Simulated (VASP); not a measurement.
Al3Ga13N16, 64 atoms in the cell. The typed cell holds 64 atoms: a = 8.950 Å, b = 8.950 Å, c = 8.950 Å, α = 90.00°, β = 90.00°, γ = 90.00°. 

```yaml
Program: VASP 6.6.1
Task: relaxation of volume and atoms at fixed shape
Functional: PBEsol
Potentials_or_basis: VASP PAW PBE potentials, release 64 (Ga_d, Al, N)
Cutoff: 600 eV
k_mesh: 1 × 1 × 1, shifted
Occupations: fermi-dirac, width 0.05 eV
Spin: no spin polarisation
Dipole_correction: no
Further_INCAR_settings: LREAL = Auto; ALGO = Normal; EDIFF = 1e-07; ISYM = 0; IBRION = 2; EDIFFG = -0.03; NSW = 100; ISIF = 8
```

Potentials or basis: VASP PAW PBE potentials, release 64 (Ga_d, Al, N).

Run with:

```sh
$ cat potpaw_PBE.64/Ga_d/POTCAR potpaw_PBE.64/Al/POTCAR potpaw_PBE.64/N/POTCAR > POTCAR
$ mpirun -np 1 vasp_std > vasp.out
```

Hardware: 1 × NVIDIA H100 80GB with 1 thread of AMD EPYC 7R13 Processor (Zen 3), with other jobs on the host.

Q: Estimate the wall time of this run.

A: Wall time 46 min on 1 × NVIDIA H100 80GB with 1 thread of AMD EPYC 7R13 Processor (Zen 3), on a shared host, peak memory 2 GiB. Counts: scf iterations 171, k points 4, ion steps 14.
